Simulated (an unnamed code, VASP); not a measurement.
# One calculation of KF, two programs

File INCAR:

```
PREC = Accurate
ENCUT = 600
EDIFF = 1E-6
ISMEAR = -4
SIGMA = 0.1
LREAL = False
LASPH = True
NELM = 120
ALGO = Normal
ISIF = 2
LWAVE = False
LCHARG = True
GGA = PE
LELF = True
LVHAR = True
NBANDS = 15
GGA_COMPAT = False
```

Contents of KPOINTS:

```
Automatic mesh
0
Gamma
  8 8 8
```

The input POSCAR:

```
KF
1.0
    0.0000000000      2.6544134050      2.6544134050
    2.6544134050      0.0000000000      2.6544134050
    2.6544134050      2.6544134050      0.0000000000
K F
1 1
Direct
    0.4620000000      0.3030000000      0.5900000000
    0.9620000000      0.8030000000      1.0900000000
```

Input for the unnamed code:

```yaml
crystal:
  lattice:
    - [0.0, 2.654413405, 2.654413405]
    - [2.654413405, 0.0, 2.654413405]
    - [2.654413405, 2.654413405, 0.0]
  atoms:
    - { symbol: K, position: [0.462, 0.303, 0.59] }
    - { symbol: F, position: [0.962, 0.803, 1.09] }
basis:
  ecutwfc: 420
kpoints:
  mp_grid: { grid: [8, 8, 8] }
hamiltonian:
  xc: pbe
scf:
  occupations: { method: tetrahedron_uncorrected }
output:
  forces: true
  stress: true
  eigenvalues: true
```

Alike in both runs: task single point; functional PBE; k mesh 8 × 8 × 8; no spin polarisation.

|  | VASP | unnamed code |
| --- | --- | --- |
| version | VASP 6.6.1 | unnamed code |
| potentials or method | VASP PAW PBE potentials, release 64 (K_sv, F) | scalar-relativistic, plane waves, PAW |
| plane-wave cutoff (eV) | 600 | 420 |
| occupations | tetrahedron | tetrahedron-uncorrected |
| valence electrons in the cell | 16 | 16 |

The unnamed code gave:

| Quantity | Value |
| --- | --- |
| gap on the k mesh at the Fermi level (eV) | 6.29 |
| least direct gap on the mesh (eV) | 6.29 |
| pressure (GPa) | 2.1 |

Which values does VASP return?

gap on the k mesh at the Fermi level (eV): 6.27; least direct gap on the mesh (eV): 6.27; pressure (GPa): 2.1.

The unnamed code's warnings: band table not solved further.

How long it took:

- unnamed code: 1.9 s of wall time on 1 thread of an Arm Neoverse N1, started by `dft run input.yaml --threads 1 --pin off --max-ram 2048MiB --backend cpu --events-out ev --progress --plain --runs-dir out`.

Each time is that of a single run on a host shared with other jobs, which can slow it. A time includes anything else that the run computed. The unnamed code was a development build. These times show the scale of the cost.
